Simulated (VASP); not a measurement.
# K2Li2C (P6/mmm) in VASP: notebook

Runs on K2Li2C. Level: PBE. Tasks: single point, relaxation of cell and atoms.

Program: VASP 6.6.1. These are calculated values, not measurements. Logs are shortened: lines on timing, memory, paths and dates and some standing lists are left out, and cuts for length are marked.

### Step 1. The cell of the first run

The structure is hexagonal, space group P6/mmm (No. 191). The conventional cell has a = 5.117 Å, b = 5.117 Å, c = 4.779 Å, α = 90.00°, β = 90.00°, γ = 120.00°. Within 3.9 Å of K (site symmetry -6m2) lie 3 K at 2.95 Å and 3 C at 2.95 Å and 6 Li at 3.28 Å. Li (site symmetry 6mm) has 1 C at 1.42 Å and 1 Li at 1.94 Å within 2.0 Å. Within 1.9 Å of C (site symmetry 6/mmm) lie 2 Li at 1.42 Å.

The cell was generated, and may not be a known phase.

### Step 2. Single point, PBE, collinear spin

INCAR reads:

```
SYSTEM = K2Li2C
  PREC = Accurate
  ENCUT = 520
  EDIFF = 1E-6
  ISMEAR = 0
  SIGMA = 0.1
  LREAL = .False.
  LASPH = .True.
  NELM = 150
  ALGO = Normal
  ISIF = 2
  LWAVE = .False.
  LCHARG = .False.
  ISPIN = 2
  MAGMOM = 0 0 0 0 1
  LORBIT = 11
  GGA = PE
  NBANDS = 26
```

KPOINTS reads:

```
regular mesh
0
Gamma
  6 6 4
  0 0 0
```

POSCAR reads:

```
K2Li2C
1.0
    5.1167901500      0.0000000000      0.0000000000
   -2.5583950700      4.4312702500      0.0000000000
    0.0000000000      0.0000000000      4.7789612600
K Li C
2 2 1
Direct
    0.3333333300      0.6666666700      0.0000000000
    0.6666666700      0.3333333300      0.0000000000
    0.0000000000      0.0000000000      0.7026182600
    0.0000000000      0.0000000000      0.2973817400
    0.0000000000      0.0000000000      0.0000000000
```

Potentials or basis: VASP PAW PBE potentials, release 64 (K_sv, Li_sv, C).

Launch:

```
$ cat potpaw_PBE.64/K_sv/POTCAR potpaw_PBE.64/Li_sv/POTCAR potpaw_PBE.64/C/POTCAR > POTCAR
$ mpirun -np 1 vasp_std > vasp.out
```

OUTCAR:

```text
SYSTEM = K2Li2C
   PREC = Accurate
   ENCUT = 520
   EDIFF = 1E-6
   ISMEAR = 0
   LREAL = .False.
   LASPH = .True.
   NELM = 150
   ISIF = 2
   ISPIN = 2
   LORBIT = 11
   GGA = PE

 ion  position               nearest neighbor table
   1  0.333  0.667  0.000-   2 2.95   2 2.95   2 2.95
   2  0.667  0.333  0.000-   1 2.95   1 2.95   1 2.95
   3  0.000  0.000  0.703-   5 1.42   4 1.94
   4  0.000  0.000  0.297-   5 1.42   3 1.94
   5  0.000  0.000  0.000-   3 1.42   4 1.42

  LATTYP: Found a hexagonal cell.
 ALAT       =     5.1167901500
 C/A-ratio  =     0.9339764032

  Lattice vectors:

 A1 = (   5.1167901500,   0.0000000000,   0.0000000000)
 A2 = (  -2.5583950700,   4.4312702500,   0.0000000000)
 A3 = (   0.0000000000,   0.0000000000,   4.7789612600)

Analysis of symmetry for initial positions (statically):
=====================================================================
 Subroutine PRICEL returns:
 Original cell was already a primitive cell.

 Routine SETGRP: Setting up the symmetry group for a
 hexagonal supercell.

 Subroutine GETGRP returns: Found 24 space group operations
 (whereof 24 operations were pure point group operations)
 out of a pool of 24 trial point group operations.

The static configuration has the point symmetry D_6h.

Analysis of symmetry for dynamics (positions and initial velocities):
=====================================================================
 Subroutine PRICEL returns:
 Original cell was already a primitive cell.

 Routine SETGRP: Setting up the symmetry group for a
 hexagonal supercell.

 Subroutine GETGRP returns: Found 24 space group operations
 (whereof 24 operations were pure point group operations)
 out of a pool of 24 trial point group operations.

The dynamic configuration has the point symmetry D_6h.

Analysis of structural, dynamic, and magnetic symmetry:
=====================================================================
 Subroutine PRICEL returns:
 Original cell was already a primitive cell.

 Routine SETGRP: Setting up the symmetry group for a
 hexagonal supercell.

 Subroutine GETGRP returns: Found 24 space group operations
 (whereof 24 operations were pure point group operations)
 out of a pool of 24 trial point group operations.

The overall configuration has the point symmetry D_6h.

 Subroutine INISYM returns: Found 24 space group operations
 (whereof 24 operations are pure point group operations),
 and found     1 'primitive' translations

----------------------------------------------------------------------------------------

                                     Primitive cell

  volume of cell :     108.3576

  direct lattice vectors                    reciprocal lattice vectors
     5.116790150  0.000000000  0.000000000     0.195435023  0.112834463  0.000000000
    -2.558395070  4.431270250  0.000000000     0.000000000  0.225668926  0.000000000
     0.000000000  0.000000000  4.778961260     0.000000000  0.000000000  0.209250493

  length of vectors
     5.116790150  5.116790143  4.778961260     0.225668926  0.225668926  0.209250493

  position of ions in fractional coordinates (direct lattice)
     0.333333330  0.666666670  0.000000000
     0.666666670  0.333333330  0.000000000
     0.000000000  0.000000000  0.702618260
     0.000000000  0.000000000  0.297381740
     0.000000000  0.000000000  0.000000000

  ion indices of the primitive-cell ions
   primitive index   ion index
                 1           1
                 2           2
                 3           3
                 4           4
                 5           5

----------------------------------------------------------------------------------------

 KPOINTS: regular mesh

Automatic generation of k-mesh.
 Grid dimensions read from file:
 generate k-points for:    6    6    4

 Generating k-lattice:

  Cartesian coordinates                     Fractional coordinates (reciprocal lattice)
     0.032572504  0.018805744  0.000000000     0.166666667  0.000000000  0.000000000
     0.000000000  0.037611488  0.000000000     0.000000000  0.166666667  0.000000000
     0.000000000  0.000000000  0.052312623     0.000000000  0.000000000  0.250000000

  Length of vectors
     0.037611488  0.037611488  0.052312623

  Shift w.r.t. Gamma in fractional coordinates (k-lattice)
     0.000000000  0.000000000  0.000000000

 Subroutine IBZKPT returns following result:
 ===========================================

 Found     21 irreducible k-points:

 Following reciprocal coordinates:
            Coordinates               Weight
  0.000000  0.000000  0.000000      1.000000
  0.166667  0.000000  0.000000      6.000000
  0.333333 -0.000000  0.000000      6.000000
  0.500000 -0.000000  0.000000      3.000000
  0.166667  0.166667  0.000000      6.000000
  0.333333  0.166667  0.000000     12.000000
[... 13 lines left out ...]
  0.333333  0.166667  0.500000     12.000000
  0.333333  0.333333  0.500000      2.000000
[... 27 lines left out ...]
   TEBEG  =    0.0;   TEEND  =   0.0 temperature during run
   PSTRESS=    0.0 pullay stress
   NELECT =      28.0000    total number of electrons
   NUPDOWN=      -1.0000    fix difference up-down
   EMIN   =  10.00;   EMAX   =-10.00  energy-range for DOS
   EFERMI =   0.00;   METHOD = LEGACY
   ISMEAR =     0;   SIGMA  =   0.10  broadening in eV -4-tet -1-fermi 0-gaus
   EFERMI_NEDOS =   21; number of points for ismear=-14 and -15
   IALGO  =     38    algorithm
   IMIX   =      4    mixing-type and parameters
     AMIX     =   0.40;   BMIX     =  1.00
     AMIX_MAG =   1.60;   BMIX_MAG =  1.00
  volume/ion in A,a.u.               =      21.67       146.25
  Fermi-wavevector in a.u.,A,eV,Ry     =   1.042736  1.970485 14.793594  1.087298
  Thomas-Fermi vector in A             =   2.177414
   LORBIT       =     11    0 simple, 1 ext, 2 COOP (PROOUT), +10 PAW based schemes
   GGA     = PE    functional components
   LHFCALC =     F    Hartree Fock is set to
   AEXX    =    0.0000 exact exchange contribution
   IVDW    =     0    specifies the selected vdW correction
   LEPSILON=     F    determine dielectric tensor
   LRPA    =     F    only Hartree local field effects (RPA)
 spin polarized calculation
 Gauss-broadening in eV      SIGMA  =   0.10
  energy-cutoff  :      520.00
  volume of cell :      108.36
 maximum number of plane-waves:      2958
 NGX is ok and might be reduce to    40

 number of electron      28.0000002 magnetization      -0.0000677

 number of electron      28.0000002 magnetization       0.0000233

 Free energy of the ion-electron system (eV)
  ---------------------------------------------------
  ext. energy  EPLUGINS =         0.00000000
  ---------------------------------------------------
  free energy    TOTEN  =        -6.27968470 eV

  energy without entropy =       -6.26653578  energy(sigma->0) =       -6.27311024

 E-fermi :   1.2700     XC(G=0):  -7.7842

 val. band max:        1.2486126521   @ k =   0.5000  -0.0000   0.0000
 cond. band min:       1.2826579593   @ k =   0.3333  -0.0000   0.0000
 fundamental gap:      0.0340453072
 Fermi energy:         1.2699640700

 spin component 1

 k-point     1 :       0.0000    0.0000    0.0000
  band No.  band energies     occupation
      1     -45.1915      1.00000
      2     -44.9787      1.00000
      3     -29.7175      1.00000
      4     -29.3200      1.00000
      5     -13.6014      1.00000
      6     -13.6014      1.00000
[... 598 lines left out ...]
     25       7.9867      0.00000
     26       8.8388      0.00000
 Fermi energy:         1.2699640700

 spin component 2

 k-point     1 :       0.0000    0.0000    0.0000
  band No.  band energies     occupation
      1     -45.1915      1.00000
      2     -44.9787      1.00000
      3     -29.7175      1.00000
      4     -29.3200      1.00000
      5     -13.6014      1.00000
      6     -13.6014      1.00000
[... 598 lines left out ...]
     25       7.9867      0.00000
     26       8.8388      0.00000

------------------------ aborting loop because EDIFF is reached ----------------------------------------

  FORCE on cell =-STRESS in cart. coord.  units (eV):
  Direction    XX          YY          ZZ          XY          YZ          ZX
  --------------------------------------------------------------------------------------
  -------------------------------------------------------------------------------------
  Total        4.3148826      4.3148826     28.7043555      0.0000000     -0.0000000     -0.0000000
  in kB       63.7999313     63.7999311    424.4231155      0.0000001     -0.0000000     -0.0000000
  external PRESSURE =     184.0076593 kB  Pullay stress =       0.0000000 kB

 VOLUME and BASIS-vectors are now :
 -----------------------------------------------------------------------------
  energy-cutoff  :      520.00
  volume of cell :      108.36
      direct lattice vectors                 reciprocal lattice vectors
     5.116790150  0.000000000  0.000000000     0.195435023  0.112834463  0.000000000
    -2.558395070  4.431270250  0.000000000     0.000000000  0.225668926  0.000000000
     0.000000000  0.000000000  4.778961260     0.000000000  0.000000000  0.209250493

 POSITION                                       TOTAL-FORCE (eV/Angst)
 -----------------------------------------------------------------------------------
     -0.00000      2.95418      0.00000         0.000000     -0.000000     -0.000000
      2.55840      1.47709      0.00000        -0.000000      0.000000      0.000000
      0.00000      0.00000      3.35779        -0.000000      0.000000     -7.657281
      0.00000      0.00000      1.42118         0.000000     -0.000000      7.657281
      0.00000      0.00000      0.00000        -0.000000      0.000000      0.000000
 -----------------------------------------------------------------------------------
    total drift:                                0.000000     -0.000000     -0.000000

  FREE ENERGIE OF THE ION-ELECTRON SYSTEM (eV)
  ---------------------------------------------------
  free  energy   TOTEN  =        -6.2796846993 eV

  energy  without entropy=       -6.2665357787  energy(sigma->0) =       -6.27311024

 total charge

# of ion       s       p       d       tot
------------------------------------------
    1        1.977   5.587   0.058   7.622
    2        1.977   5.587   0.058   7.622
    3        2.107   0.236   0.000   2.343
    4        2.107   0.236   0.000   2.343
    5        0.989   1.414   0.000   2.403
--------------------------------------------------
tot          9.158  13.059   0.117  22.333

 magnetization (x)

# of ion       s       p       d       tot
------------------------------------------
    1       -0.000  -0.000   0.000  -0.000
    2       -0.000  -0.000   0.000  -0.000
    3        0.000   0.000   0.000   0.000
    4        0.000   0.000   0.000   0.000
    5        0.000   0.000   0.000   0.000
--------------------------------------------------
tot          0.000   0.000   0.000   0.000
```

It took 91 s on 1 thread of Intel Xeon 6975P-C (Granite Rapids), shared host; peak memory 0.32 GiB.

What came out:

| Property | Result |
| --- | --- |
| Free energy | -6.2797 eV |
| Largest force | 7.657 eV/Å |
| Band gap on the k mesh | 0.03 eV (least direct gap 0.17 eV) |
| Net moment | 0.00 μB per cell |
| Valence electrons inside the program's atomic spheres | K 7.62; Li 2.34; C 2.40 |

Forces on the atoms (eV/Å):
```
K    0.000  0.000  0.000
K    0.000  0.000  0.000
Li   0.000  0.000 -7.657
Li   0.000  0.000  7.657
C    0.000  0.000  0.000
```

Caveat: the cutoff is under 1.25 times the usual one of these potentials, so pressure, stress and relaxed cells hold a basis-set (Pulay) error; atoms lie so close that the PAW spheres overlap strongly, which falsifies energies and pressures; forces of over 1 eV/Å act on the atoms, so gaps and moduli don't describe the material at rest. A k mesh can miss the band edges.

### Step 3. Single point, PBE, collinear spin

This run uses another cell than the first one, of 37.39 Å³/atom.

INCAR reads:

```
SYSTEM = K2Li2C
ALGO = Normal
EDIFF = 1E-6
ENCUT = 520
GGA = PE
ISIF = 2
ISMEAR = 0
ISPIN = 2
LASPH = .TRUE.
LCHARG = .TRUE.
LELF = .TRUE.
LORBIT = 11
LREAL = .FALSE.
LVHAR = .TRUE.
LWAVE = .FALSE.
MAGMOM = 0 0 0 0 1
NBANDS = 26
NELM = 150
PREC = Accurate
SIGMA = 0.1
```

KPOINTS reads:

```
k-points
0
G
  6 6 4
  0 0 0
```

POSCAR reads:

```
K2Li2C
1.0
    5.5128321259     -0.0000000031      0.0000000000
   -2.7564160602      4.7742526693      0.0000000000
    0.0000000000      0.0000000000      7.1023600455
K Li C
2 2 1
Direct
    0.3333333333      0.6666666667      0.0000000000
    0.6666666667      0.3333333333      0.0000000000
    0.0000000000      0.0000000000      0.7200179212
    0.0000000000      0.0000000000      0.2799820788
    0.0000000000      0.0000000000      0.0000000000
```

Potentials or basis: VASP PAW PBE potentials, release 64 (K_sv, Li_sv, C).

Launch:

```
$ cat potpaw_PBE.64/K_sv/POTCAR potpaw_PBE.64/Li_sv/POTCAR potpaw_PBE.64/C/POTCAR > POTCAR
$ mpirun -np 1 vasp_std > vasp.out
```

It took 3.1 min on 1 thread of Intel Xeon 6975P-C (Granite Rapids), shared host; peak memory 0.46 GiB.

Results (log left out):

```yaml
Free_energy: -10.8381 eV
Largest_force: 0.027 eV/Å
Net_moment: 1.19 μB per cell
Site_moments: K +0.01; Li +0.01; C +0.41 μB
Valence_electrons_inside_the_program's_atomic_spheres: K 7.58; Li 2.09; C 2.15
```

Forces on the atoms (eV/Å):
```
K    0.000  0.000  0.000
K    0.000  0.000  0.000
Li   0.000  0.000 -0.027
Li   0.000  0.000  0.027
C    0.000  0.000  0.000
```

Levels at points of the mesh, in eV from the Fermi level:
Spin up:
| k point | band 11 | band 12 | band 13 | band 14 | band 15 | band 16 | band 17 | band 18 | band 19 | band 20 |
| --- | --- | --- | --- | --- | --- | --- | --- | --- | --- | --- |
| (0.00, 0.00, 0.00) | -8.56 | -1.34 | -1.07 | -0.86 | -0.86 | 2.61 | 2.65 | 4.26 | 4.26 | 4.27 |
| (0.50, 0.00, 0.00) | -8.42 | -1.46 | -1.03 | -0.71 | -0.02 | 1.01 | 2.29 | 2.83 | 2.89 | 3.30 |
| (0.00, 0.00, 0.50) | -8.55 | -1.57 | -0.83 | -0.83 | -0.29 | 0.73 | 3.25 | 3.25 | 3.93 | 3.93 |
| (0.50, 0.00, 0.50) | -8.42 | -1.31 | -1.16 | -0.68 | 0.32 | 0.49 | 2.09 | 2.57 | 2.72 | 3.76 |
Spin down:
| k point | band 9 | band 10 | band 11 | band 12 | band 13 | band 14 | band 15 | band 16 | band 17 | band 18 |
| --- | --- | --- | --- | --- | --- | --- | --- | --- | --- | --- |
| (0.00, 0.00, 0.00) | -14.58 | -14.58 | -7.57 | -1.07 | -0.63 | -0.03 | -0.03 | 2.71 | 2.96 | 4.16 |
| (0.50, 0.00, 0.00) | -14.73 | -14.50 | -7.42 | -0.95 | -0.55 | 0.12 | 0.42 | 1.48 | 2.18 | 2.83 |
| (0.00, 0.00, 0.50) | -14.58 | -14.58 | -7.57 | -1.26 | 0.01 | 0.01 | 0.32 | 0.68 | 3.42 | 3.42 |
| (0.50, 0.00, 0.50) | -14.73 | -14.50 | -7.42 | -0.73 | -0.70 | 0.19 | 0.60 | 0.94 | 2.16 | 2.50 |

Caveat: the cutoff is under 1.25 times the usual one of these potentials, so pressure, stress and relaxed cells hold a basis-set (Pulay) error; a moment this small can come from the mesh or the smearing.

### Step 4. Relaxation of cell and atoms, PBE, collinear spin

INCAR reads:

```
ALGO = Normal
EDIFF = 1E-6
EDIFFG = -0.04
ENCUT = 600
GGA = PE
IBRION = 2
ISIF = 3
ISMEAR = 0
ISPIN = 2
LASPH = T
LCHARG = F
LORBIT = 11
LREAL = F
LWAVE = F
MAGMOM = 0 0 0 0 1
NELM = 150
NSW = 90
PREC = Accurate
SIGMA = 0.1
```

KPOINTS reads:

```
k-points
0
Gamma
  6 6 4
```

POSCAR reads:

```
K2Li2C
1.0
    5.1167901500      0.0000000000      0.0000000000
   -2.5583950700      4.4312702500      0.0000000000
    0.0000000000      0.0000000000      4.7789612600
K Li C
2 2 1
Direct
    0.3333333300      0.6666666700      0.0000000000
    0.6666666700      0.3333333300      0.0000000000
    0.0000000000      0.0000000000      0.7026182600
    0.0000000000      0.0000000000      0.2973817400
    0.0000000000      0.0000000000      0.0000000000
```

Launch:

```
$ cat potpaw_PBE.64/K_sv/POTCAR potpaw_PBE.64/Li_sv/POTCAR potpaw_PBE.64/C/POTCAR > POTCAR
$ mpirun -np 1 vasp_std > vasp.out
```

Run time: 10 min. Hardware: 1 thread of Intel Xeon 6975P-C (Granite Rapids), shared host; peak memory 0.37 GiB.

Results (log left out):

- Free energy: -10.4417 eV
- Relaxed volume: 33.19 Å³/atom
- Relaxed cell: a = 5.520 Å, b = 5.520 Å, c = 6.288 Å, α = 90.00°, β = 90.00°, γ = 120.00°
- Space group after relaxing (to 0.1 Å): P6/mmm (No. 191)
- Energy gained by relaxing: 831.3 meV/atom
- Ionic steps: 12
- Pressure after relaxing: 0.0 GPa
- Band gap on the k mesh: zero (filled and empty bands overlap)
- Net moment: 0.00 μB per cell
- Valence electrons inside the program's atomic spheres: K 7.58; Li 2.10; C 2.17

Stress tensor (GPa, compression positive):
```
-0.06  0.00  0.00
 0.00 -0.06  0.00
 0.00  0.00  0.18
```

Step by step:
| step | energy change (eV) | largest force (eV/Å) | pressure (GPa) | volume (Å³) |
| --- | --- | --- | --- | --- |
| 1 | 0.0000 | 7.6370 | 18.38 | 108.36 |
| 2 | -2.2105 | 4.8029 | -0.05 | 150.09 |
| 3 | -3.2301 | 2.1649 | 3.48 | 130.55 |
| 4 | -3.2356 | 2.0511 | 3.66 | 129.98 |
| 5 | -3.2390 | 1.9278 | 3.85 | 129.40 |
| 6 | -3.7339 | 1.3521 | 2.12 | 142.28 |
| 7 | -4.0956 | 0.0659 | -1.21 | 181.66 |
| 8 | -4.1428 | 0.2453 | -0.47 | 170.93 |
| 9 | -4.1430 | 0.2714 | -0.40 | 169.90 |
| 10 | -4.1531 | 0.0704 | -0.07 | 167.21 |
| 11 | -4.1540 | 0.0072 | 0.06 | 166.19 |
| 12 | -4.1566 | 0.0007 | 0.02 | 165.96 |

Final structure:
```xyz
5
Lattice="5.5204 0.0000 0.0000 -2.7602 4.7808 0.0000 0.0000 0.0000 6.2883" Properties=species:S:1:pos:R:3 pbc="T T T"
K     0.0000    3.1872    0.0000
K     2.7602    1.5936    0.0000
Li    0.0000    0.0000    4.3746
Li    0.0000    0.0000    1.9137
C    -2.7602    4.7808    0.0000
```

Levels at points of the mesh, in eV from the Fermi level:
Spin up:
| k point | band 12 | band 13 | band 14 | band 15 | band 16 | band 17 |
| --- | --- | --- | --- | --- | --- | --- |
| (0.00, 0.00, 0.00) | -1.19 | -0.47 | -0.21 | -0.21 | 3.46 | 3.85 |
| (0.50, 0.00, 0.00) | -1.04 | -0.45 | -0.08 | 0.18 | 1.47 | 3.05 |
| (0.00, 0.00, 0.50) | -1.28 | -0.11 | -0.11 | 0.24 | 1.51 | 3.11 |
| (0.50, 0.00, 0.50) | -0.72 | -0.63 | 0.06 | 0.54 | 0.68 | 2.03 |
Spin down:
```tsv
k point	band 11	band 12	band 13	band 14	band 15	band 16	band 17	band 18
(0.00, 0.00, 0.00)	-7.81	-1.19	-0.47	-0.21	-0.21	3.46	3.85	4.35
(0.50, 0.00, 0.00)	-7.68	-1.04	-0.45	-0.08	0.18	1.47	3.05	3.13
(0.00, 0.00, 0.50)	-7.81	-1.28	-0.11	-0.11	0.24	1.51	3.11	3.11
(0.50, 0.00, 0.50)	-7.67	-0.72	-0.63	0.06	0.54	0.68	2.03	3.31
```

Caveat: the cutoff is under 1.25 times the usual one of these potentials, so pressure, stress and relaxed cells hold a basis-set (Pulay) error; the volume moved by over 15 % at a fixed basis, so the end points are rough.

### Step 5. Overview

| task | cell | cutoff (eV) | gap on the mesh (eV) | moment (μB) | largest force (eV/Å) |
| --- | --- | --- | --- | --- | --- |
| single point | a = 5.117, b = 5.117, c = 4.779 Å, angles 90.0, 90.0, 120.0°, 5 atoms, atomic positions A | 520 | 0.03 | 0.00 | 7.66 |
| single point | a = 5.513, b = 5.513, c = 7.102 Å, angles 90.0, 90.0, 120.0°, 5 atoms, atomic positions B | 520 | none | 1.19 | 0.03 |
| relaxation of cell and atoms | relaxed from a = 5.117, b = 5.117, c = 4.779 Å, angles 90.0, 90.0, 120.0°, 5 atoms, atomic positions A | 600 | none | 0.00 | - |

Alike in all rows: level PBE; potentials or basis VASP PAW PBE potentials, release 64 (K_sv, Li_sv, C); spin collinear; k mesh 6 × 6 × 4; smearing gaussian 0.1 eV.

Caveats: the cutoff is under 1.25 times the usual one of these potentials, so pressure, stress and relaxed cells hold a basis-set (Pulay) error; atoms lie so close that the PAW spheres overlap strongly, which falsifies energies and pressures (at least some runs); forces of over 1 eV/Å act on the atoms, so gaps and moduli don't describe the material at rest (at least some runs); a moment this small can come from the mesh or the smearing (at least some runs); the volume moved by over 15 % at a fixed basis, so the end points are rough (at least some runs).

Total energies depend on the potentials used, so only differences within one code and one set of settings carry meaning.

The gap in the log of VASP goes by the Fermi energy; the results here count the filled bands.